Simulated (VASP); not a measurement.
# GaN (Imm2) in VASP: further runs

GaN is run at these levels: r2SCAN; tasks: single point.

Program: VASP 6.6.1. These are calculated values, not measurements. Logs are shortened: lines on timing, memory, paths and dates and some standing lists are left out, and cuts for length are marked.

### 1 The cell of the first run

It takes space group Imm2 (No. 44, orthorhombic). Conventional cell: a = 3.180 Å, b = 3.180 Å, c = 4.498 Å, α = 90.00°, β = 90.00°, γ = 90.00°. Ga (site symmetry mm2) has 4 N at 1.89 to 2.01 Å within 2.5 Å. Within 2.5 Å of N (site symmetry mm2) lie 4 Ga at 1.89 to 2.01 Å.

### 2 Single point, r2SCAN (atoms displaced along a vibrational mode)

Contents of POSCAR:

```
GaN
1.0
    0.0000000000      2.2489367689      2.2489367689
    2.2489367689      0.0000000000      2.2489367689
    2.2489367689      2.2489367689      0.0000000000
Ga N
1 1
Direct
   -0.0040197989      0.0040197989     -0.0040197989
    0.7700094554      0.7299905446      0.7700094554
```

Contents of INCAR.step1:

```
SYSTEM = GaN
PREC     = Accurate       ! precision mode
ENCUT    = 520            ! plane-wave cutoff, eV
ISMEAR   = 0              ! smearing method
SIGMA    = 0.05           ! smearing width, eV
LREAL    = .False.        ! projectors in reciprocal space
LASPH    = .True.         ! aspherical terms in the spheres
NELM     = 80             ! most SCF steps
NBANDS   = 16             ! bands
GGA      = PE             ! functional
ALGO     = Normal         ! electronic algorithm
EDIFF    = 1E-4           ! SCF threshold, eV
LWAVE    = .True.         ! write WAVECAR
LCHARG   = .False.        ! write CHGCAR
```

Contents of INCAR.step2:

```
SYSTEM = GaN
PREC     = Accurate       ! precision mode
ENCUT    = 520            ! plane-wave cutoff, eV
EDIFF    = 1E-7           ! SCF threshold, eV
ISMEAR   = 0              ! smearing method
SIGMA    = 0.05           ! smearing width, eV
LREAL    = .False.        ! projectors in reciprocal space
LASPH    = .True.         ! aspherical terms in the spheres
NELM     = 80             ! most SCF steps
ALGO     = Normal         ! electronic algorithm
ISIF     = 2              ! what is computed and relaxed
LWAVE    = .False.        ! write WAVECAR
LCHARG   = .True.         ! write CHGCAR
METAGGA  = R2SCAN         ! meta-GGA
LMIXTAU  = .True.       
LELF     = .True.         ! ELF
LVHAR    = .True.       
NBANDS   = 16             ! bands
ISTART   = 1
```

Contents of KPOINTS:

```
Automatic mesh
0
Gamma
  10 10 10
  0 0 0
```

Potentials or basis: VASP PAW PBE potentials, release 64 (Ga_d, N).

Launch:

```sh
cat potpaw_PBE.64/Ga_d/POTCAR potpaw_PBE.64/N/POTCAR > POTCAR
cp INCAR.step1 INCAR
mpirun -np 1 vasp_std > vasp.out
cp INCAR.step2 INCAR
mpirun -np 1 vasp_std > vasp.out
```

OUTCAR:

```text
SYSTEM = GaN
   PREC = Accurate
   ENCUT = 520
   EDIFF = 1E-7
   ISMEAR = 0
   LREAL = .False.
   LASPH = .True.
   NELM = 80
   ISIF = 2
   METAGGA = R2SCAN
   ISTART = 1

 ion  position               nearest neighbor table
   1  0.996  0.004  0.996-   2 1.89   2 1.89   2 2.01   2 2.01
   2  0.770  0.730  0.770-   1 1.89   1 1.89   1 2.01   1 2.01

  LATTYP: Found a face centered cubic cell.
 ALAT       =     4.4978735378

  Lattice vectors:

 A1 = (   0.0000000000,   2.2489367689,   2.2489367689)
 A2 = (   2.2489367689,   0.0000000000,   2.2489367689)
 A3 = (   2.2489367689,   2.2489367689,   0.0000000000)

Analysis of symmetry for initial positions (statically):
=====================================================================
 Subroutine PRICEL returns:
 Original cell was already a primitive cell.

 Routine SETGRP: Setting up the symmetry group for a
 face centered cubic supercell.

 Subroutine GETGRP returns: Found  4 space group operations
 (whereof  4 operations were pure point group operations)
 out of a pool of 48 trial point group operations.

The static configuration has the point symmetry C_2v.

Analysis of symmetry for dynamics (positions and initial velocities):
=====================================================================
 Subroutine PRICEL returns:
 Original cell was already a primitive cell.

 Routine SETGRP: Setting up the symmetry group for a
 face centered cubic supercell.

 Subroutine GETGRP returns: Found  4 space group operations
 (whereof  4 operations were pure point group operations)
 out of a pool of 48 trial point group operations.

The dynamic configuration has the point symmetry C_2v.

 Subroutine INISYM returns: Found  4 space group operations
 (whereof  4 operations are pure point group operations),
 and found     1 'primitive' translations

----------------------------------------------------------------------------------------

                                     Primitive cell

  volume of cell :      22.7490

  direct lattice vectors                    reciprocal lattice vectors
     0.000000000  2.248936769  2.248936769    -0.222327282  0.222327282  0.222327282
     2.248936769  0.000000000  2.248936769     0.222327282 -0.222327282  0.222327282
     2.248936769  2.248936769  0.000000000     0.222327282  0.222327282 -0.222327282

  length of vectors
     3.180476879  3.180476879  3.180476879     0.385082149  0.385082149  0.385082149

  position of ions in fractional coordinates (direct lattice)
     0.995980201  0.004019799  0.995980201
     0.770009455  0.729990545  0.770009455

  ion indices of the primitive-cell ions
   primitive index   ion index
                 1           1
                 2           2

----------------------------------------------------------------------------------------

 KPOINTS: Automatic mesh

Automatic generation of k-mesh.
 Grid dimensions read from file:
 generate k-points for:   10   10   10

 Generating k-lattice:

  Cartesian coordinates                     Fractional coordinates (reciprocal lattice)
    -0.022232728  0.022232728  0.022232728     0.100000000  0.000000000  0.000000000
     0.022232728 -0.022232728  0.022232728     0.000000000  0.100000000  0.000000000
     0.022232728  0.022232728 -0.022232728     0.000000000  0.000000000  0.100000000

  Length of vectors
     0.038508215  0.038508215  0.038508215

  Shift w.r.t. Gamma in fractional coordinates (k-lattice)
     0.000000000  0.000000000  0.000000000

 Subroutine IBZKPT returns following result:
 ===========================================

 Found    171 irreducible k-points:

 Following reciprocal coordinates:
            Coordinates               Weight
  0.000000  0.000000  0.000000      1.000000
  0.100000  0.000000  0.000000      4.000000
  0.000000  0.100000  0.000000      4.000000
  0.200000  0.000000  0.000000      4.000000
  0.000000  0.200000  0.000000      4.000000
  0.300000  0.000000  0.000000      4.000000
[... 16 lines left out ...]
  0.000000  0.400000  0.100000      8.000000
  0.100000  0.000000  0.400000      4.000000
 [... further k-points ...]
   k-points           NKPTS =    171   k-points in BZ     NKDIM =    171   number of bands    NBANDS=     16
   number of dos      NEDOS =    301   number of ions     NIONS =      2
   total plane-waves  NPLWV =  13824
   dimension x,y,z NGX =    24 NGY =   24 NGZ =   24
   dimension x,y,z NGXF=    48 NGYF=   48 NGZF=   48
   ions per type =               1   1
   NGX,Y,Z   is equivalent  to a cutoff of  12.54, 12.54, 12.54 a.u.
   NGXF,Y,Z  is equivalent  to a cutoff of  25.09, 25.09, 25.09 a.u.
 SYSTEM =  GaN
   PREC   = accura    normal or accurate (medium, high low for compatibility)
   ISTART =      1    job   : 0-new  1-cont  2-samecut
   ICHARG =      0    charge: 1-file 2-atom 10-const
   ISPIN  =      1    spin polarized calculation?
   LNONCOLLINEAR =      F non collinear calculations
   LSORBIT =      F    spin-orbit coupling
   LASPH  =      T    aspherical Exc in radial PAW
   ENCUT  =  520.0 eV  38.22 Ry    6.18 a.u.   5.91  5.91  5.91*2*pi/ulx,y,z
   NELM   =     80;   NELMIN=  2; NELMDL=  0     # of ELM steps
   EDIFF  = 0.1E-06   stopping-criterion for ELM
   LREAL  =      F    real-space projection
   EDIFFG = 0.1E-05   stopping-criterion for IOM
   NSW    =      0    number of steps for IOM
   IBRION =     -1    ionic relax: 0-MD 1-quasi-New 2-CG
   NFREE  =      0    steps in history (QN), initial steepest desc. (CG)
   ISIF   =      2    stress and relaxation
   ISYM   =      2    0-nonsym 1-usesym 2-fastsym
   POTIM  = 0.5000    time-step for ionic-motion
   TEBEG  =    0.0;   TEEND  =   0.0 temperature during run
   PSTRESS=    0.0 pullay stress
   NELECT =      18.0000    total number of electrons
   NUPDOWN=      -1.0000    fix difference up-down
   EMIN   =  10.00;   EMAX   =-10.00  energy-range for DOS
   EFERMI =   0.00;   METHOD = LEGACY
   ISMEAR =     0;   SIGMA  =   0.05  broadening in eV -4-tet -1-fermi 0-gaus
   EFERMI_NEDOS =   21; number of points for ismear=-14 and -15
   IALGO  =     38    algorithm
   IMIX   =      4    mixing-type and parameters
     AMIX     =   0.40;   BMIX     =  1.00
     AMIX_MAG =   1.60;   BMIX_MAG =  1.00
  volume/ion in A,a.u.               =      11.37        76.76
  Fermi-wavevector in a.u.,A,eV,Ry     =   1.514183  2.861391 31.194768  2.292751
  Thomas-Fermi vector in A             =   2.623875
   LORBIT       =      0    0 simple, 1 ext, 2 COOP (PROOUT), +10 PAW based schemes
   METAGGA = R2SCAN    functional components
   LHFCALC =     F    Hartree Fock is set to
   AEXX    =    0.0000 exact exchange contribution
   IVDW    =     0    specifies the selected vdW correction
   LEPSILON=     F    determine dielectric tensor
   LRPA    =     F    only Hartree local field effects (RPA)
 non-spin polarized calculation
 Gauss-broadening in eV      SIGMA  =   0.05
  energy-cutoff  :      520.00
  volume of cell :       22.75
 maximum number of plane-waves:       622
   NGX = 11   NGY = 11   NGZ = 11

 number of electron      18.0000004 magnetization

 Free energy of the ion-electron system (eV)
  ---------------------------------------------------
  ext. energy  EPLUGINS =         0.00000000
  ---------------------------------------------------
  free energy    TOTEN  =       -21.82081348 eV

  energy without entropy =      -21.82081348  energy(sigma->0) =      -21.82081348

 E-fermi :   5.5538     XC(G=0): -12.6685

 val. band max:        5.2537068746   @ k =   0.0000   0.0000   0.0000
 cond. band min:       7.2467278724   @ k =   0.0000   0.0000   0.0000
 fundamental gap:      1.9930209978
 Fermi energy:         5.5538035120

 k-point     1 :       0.0000    0.0000    0.0000
  band No.  band energies     occupation
      1     -11.7406      2.00000
      2      -8.8116      2.00000
      3      -8.7446      2.00000
      4      -8.7380      2.00000
      5      -8.4214      2.00000
      6      -8.4142      2.00000
[... 8 lines left out ...]
     15      24.5695      0.00000
     16      24.8807      0.00000

 k-point     2 :       0.1000    0.0000    0.0000
  band No.  band energies     occupation
      1     -11.6332      2.00000
      2      -8.7969      2.00000
      3      -8.7468      2.00000
      4      -8.6814      2.00000
      5      -8.4226      2.00000
      6      -8.4150      2.00000
[... 8 lines left out ...]
     15      23.5576      0.00000
     16      23.5589      0.00000

 k-point     3 :       0.0000    0.1000    0.0000
  band No.  band energies     occupation
      1     -11.6253      2.00000
      2      -8.7945      2.00000
      3      -8.7241      2.00000
      4      -8.7057      2.00000
      5      -8.4223      2.00000
      6      -8.4160      2.00000
[... 8 lines left out ...]
     15      23.3658      0.00000
     16      23.6057      0.00000

 k-point     4 :       0.2000    0.0000    0.0000
  band No.  band energies     occupation
      1     -11.3586      2.00000
      2      -8.7617      2.00000
      3      -8.7245      2.00000
      4      -8.5112      2.00000
      5      -8.4212      2.00000
      6      -8.4136      2.00000
[... 8 lines left out ...]
     15      22.7097      0.00000
     16      22.8485      0.00000
[... 324 lines left out ...]
 k-point    22 :       0.4000    0.1000    0.0000
  band No.  band energies     occupation
      1     -10.8473      2.00000
      2      -8.7090      2.00000
      3      -8.6698      2.00000
      4      -8.4354      2.00000
      5      -8.3795      2.00000
      6      -7.6984      2.00000
[... 8 lines left out ...]
     15      23.6434      0.00000
     16      26.0093      0.00000

 k-point    23 :       0.0000    0.4000    0.1000
  band No.  band energies     occupation
      1     -10.7869      2.00000
      2      -8.6596      2.00000
      3      -8.6457      2.00000
      4      -8.4242      2.00000
      5      -8.3700      2.00000
      6      -7.7333      2.00000
[... 8 lines left out ...]
     15      23.9347      0.00000
     16      25.3774      0.00000

 k-point    24 :       0.1000    0.0000    0.4000
  band No.  band energies     occupation
      1     -10.8521      2.00000
      2      -8.6869      2.00000
      3      -8.6784      2.00000
      4      -8.4317      2.00000
      5      -8.3740      2.00000
      6      -7.7032      2.00000
[... 8 lines left out ...]
     15      24.0337      0.00000
     16      25.6816      0.00000

 [... further k-points ...]

------------------------ aborting loop because EDIFF is reached ----------------------------------------

  FORCE on cell =-STRESS in cart. coord.  units (eV):
  Direction    XX          YY          ZZ          XY          YZ          ZX
  --------------------------------------------------------------------------------------
  -------------------------------------------------------------------------------------
  Total        0.4008013      0.1719390      0.4008013      0.0000000      0.0000000      0.9692777
  in kB       28.2278578     12.1094149     28.2278578      0.0000000      0.0000000     68.2648373
  external PRESSURE =      22.8550435 kB  Pullay stress =       0.0000000 kB

 VOLUME and BASIS-vectors are now :
 -----------------------------------------------------------------------------
  energy-cutoff  :      520.00
  volume of cell :       22.75
      direct lattice vectors                 reciprocal lattice vectors
     0.000000000  2.248936769  2.248936769    -0.222327282  0.222327282  0.222327282
     2.248936769  0.000000000  2.248936769     0.222327282 -0.222327282  0.222327282
     2.248936769  2.248936769  0.000000000     0.222327282  0.222327282 -0.222327282

 POSITION                                       TOTAL-FORCE (eV/Angst)
 -----------------------------------------------------------------------------------
      2.24894      4.47979      2.24894         0.000000      1.389804      0.000000
      3.37341      3.46341      3.37341         0.000000     -1.389804      0.000000
 -----------------------------------------------------------------------------------
    total drift:                               -0.000002      0.009104     -0.000002

  FREE ENERGIE OF THE ION-ELECTRON SYSTEM (eV)
  ---------------------------------------------------
  free  energy   TOTEN  =       -21.8208134783 eV

  energy  without entropy=      -21.8208134783  energy(sigma->0) =      -21.82081348
```

Wall time 2.5 min (1 thread of Intel Xeon Platinum 8259CL at 2.50GHz (Skylake/Cascade Lake), shared host); peak memory 0.19 GiB.

What came out:

```yaml
Free_energy: -21.8208 eV
Pressure: 2.3 GPa
Largest_force: 1.390 eV/Å
Band_gap_on_the_k_mesh: 1.99 eV
```

Forces on the atoms (eV/Å):
```
Ga   0.000  1.390  0.000
N    0.000 -1.390  0.000
```

Caveat: the cell differs from its parent crystal (atoms displaced along a vibrational mode); the PAW data sets were made with another functional, which shifts forces and pressure a little.

### 3 Single point, r2SCAN (atoms displaced along a vibrational mode)

Contents of POSCAR:

```
GaN
1.0
    0.0000000000      2.2489367689      2.2489367689
    2.2489367689      0.0000000000      2.2489367689
    2.2489367689      2.2489367689      0.0000000000
Ga N
1 1
Direct
    0.0026798660     -0.0026798660      0.0026798660
    0.7366603631      0.7633396369      0.7366603631
```

Contents of INCAR.step1:

```
SYSTEM = GaN
ALGO     = Normal         ! electronic algorithm
EDIFF    = 1E-4           ! SCF threshold, eV
ENCUT    = 520            ! plane-wave cutoff, eV
GGA      = PE             ! functional
ISMEAR   = 0              ! smearing method
LASPH    = .TRUE.         ! aspherical terms in the spheres
LCHARG   = .FALSE.        ! write CHGCAR
LREAL    = .FALSE.        ! projectors in reciprocal space
LWAVE    = .TRUE.         ! write WAVECAR
NBANDS   = 16             ! bands
NELM     = 80             ! most SCF steps
PREC     = Accurate       ! precision mode
SIGMA    = 0.05           ! smearing width, eV
```

Contents of INCAR.step2:

```
SYSTEM = GaN
ALGO     = Normal         ! electronic algorithm
EDIFF    = 1E-6           ! SCF threshold, eV
ENCUT    = 520            ! plane-wave cutoff, eV
ISIF     = 2              ! what is computed and relaxed
ISMEAR   = 0              ! smearing method
ISTART   = 1            
LASPH    = .TRUE.         ! aspherical terms in the spheres
LCHARG   = .FALSE.        ! write CHGCAR
LMIXTAU  = .TRUE.       
LREAL    = .FALSE.        ! projectors in reciprocal space
LWAVE    = .FALSE.        ! write WAVECAR
METAGGA  = R2SCAN         ! meta-GGA
NBANDS   = 16             ! bands
NELM     = 80             ! most SCF steps
PREC     = Accurate       ! precision mode
SIGMA    = 0.05           ! smearing width, eV
```

Contents of KPOINTS:

```
k-points
0
G
  10 10 10
  0 0 0
```

Potentials or basis: VASP PAW PBE potentials, release 64 (Ga_d, N).

Launch:

```sh
cat potpaw_PBE.64/Ga_d/POTCAR potpaw_PBE.64/N/POTCAR > POTCAR
cp INCAR.step1 INCAR
mpirun -np 1 vasp_std > vasp.out
cp INCAR.step2 INCAR
mpirun -np 1 vasp_std > vasp.out
```

Wall time 2 min (1 thread of Intel Xeon Platinum 8259CL at 2.50GHz (Skylake/Cascade Lake), shared host); peak memory 0.19 GiB.

It converged, with:

| Item | Value |
| --- | --- |
| Free energy | -21.8626 eV |
| Pressure | 1.6 GPa |
| Largest force | 0.935 eV/Å |
| Band gap on the k mesh | 2.04 eV |

Forces on the atoms (eV/Å):
```
Ga   0.000 -0.935  0.000
N    0.000  0.935  0.000
```

Stress tensor (GPa, compression positive):
```
 1.83  0.00 -4.54
 0.00  1.11  0.00
-4.54  0.00  1.83
```

Levels at points of the mesh, in eV from the valence-band top:
```
           k point  band 6  band 7  band 8  band 9  band 10  band 11  band 12  band 13
(0.00, 0.00, 0.00)  -13.61   -0.28   -0.11    0.00     2.04    10.84    10.92    11.06
(0.50, 0.00, 0.00)  -12.47   -7.45   -1.29   -0.97     5.15     9.36    10.66    11.31
(0.00, 0.50, 0.00)  -12.48   -7.18   -1.30   -0.95     5.01     9.32    10.55    11.16
(0.50, 0.50, 0.00)  -12.10   -6.38   -2.92   -2.91     3.63     7.13    12.49    14.90
(0.50, 0.00, 0.50)  -12.08   -6.35   -3.03   -2.83     3.64     7.17    12.49    14.72
```

Caveat: the cell differs from its parent crystal (atoms displaced along a vibrational mode); the PAW data sets were made with another functional, which shifts forces and pressure a little.

### 4 Single point, r2SCAN (atoms displaced along a vibrational mode)

Contents of POSCAR:

```
GaN
1.0
    0.0000000000      2.2489367689      2.2489367689
    2.2489367689      0.0000000000      2.2489367689
    2.2489367689      2.2489367689      0.0000000000
Ga N
1 1
Direct
   -0.0013399330      0.0013399330     -0.0013399330
    0.7566698185      0.7433301815      0.7566698185
```

Contents of INCAR.step1:

```
PREC = Accurate
ENCUT = 520
ISMEAR = 0
SIGMA = 0.05
LREAL = F
LASPH = T
NELM = 100
NBANDS = 16
GGA = PE
ALGO = Normal
EDIFF = 1E-4
LWAVE = T
LCHARG = F
```

Contents of INCAR.step2:

```
PREC = Accurate
ENCUT = 520
EDIFF = 1E-6
ISMEAR = 0
SIGMA = 0.05
LREAL = F
LASPH = T
NELM = 100
ALGO = Normal
ISIF = 2
LWAVE = F
LCHARG = F
METAGGA = R2SCAN
LMIXTAU = T
NBANDS = 16
ISTART = 1
```

Contents of KPOINTS:

```
regular mesh
0
Gamma
  10 10 10
```

Launch:

```sh
cat potpaw_PBE.64/Ga_d/POTCAR potpaw_PBE.64/N/POTCAR > POTCAR
cp INCAR.step1 INCAR
mpirun -np 1 vasp_std > vasp.out
cp INCAR.step2 INCAR
mpirun -np 1 vasp_std > vasp.out
```

Wall time 2 min (1 thread of Intel Xeon Platinum 8259CL at 2.50GHz (Skylake/Cascade Lake), shared host); peak memory 0.19 GiB.

It converged, with:

- Free energy: -21.8879 eV
- Pressure: 1.2 GPa
- Largest force: 0.470 eV/Å
- Band gap on the k mesh: 2.09 eV

Forces in eV/Å, atoms in the order of the input:
```
Ga   0.000  0.470  0.000
N    0.000 -0.470  0.000
```

Stress tensor (GPa, compression positive):
```
1.26 0.00 2.26
0.00 1.08 0.00
2.26 0.00 1.26
```

Levels at points of the mesh, in eV from the valence-band top:
| k point | band 5 | band 6 | band 7 | band 8 | band 9 | band 10 | band 11 | band 12 | band 13 | band 14 |
| --- | --- | --- | --- | --- | --- | --- | --- | --- | --- | --- |
| (0.00, 0.00, 0.00) | -13.55 | -13.55 | -0.14 | -0.06 | 0.00 | 2.09 | 10.93 | 10.98 | 11.04 | 18.57 |
| (0.50, 0.00, 0.00) | -13.50 | -12.42 | -7.19 | -1.15 | -0.98 | 5.10 | 9.40 | 10.78 | 11.09 | 16.50 |
| (0.00, 0.50, 0.00) | -13.50 | -12.41 | -7.33 | -1.15 | -0.99 | 5.17 | 9.41 | 10.84 | 11.16 | 16.47 |
| (0.50, 0.50, 0.00) | -13.47 | -12.04 | -6.31 | -2.87 | -2.87 | 3.70 | 7.21 | 12.56 | 14.95 | 14.95 |
| (0.50, 0.00, 0.50) | -13.47 | -12.03 | -6.31 | -2.92 | -2.82 | 3.70 | 7.22 | 12.56 | 14.86 | 15.03 |

Caveat: the cell differs from its parent crystal (atoms displaced along a vibrational mode); the PAW data sets were made with another functional, which shifts forces and pressure a little.

(Part 1 of 2 ends here.)
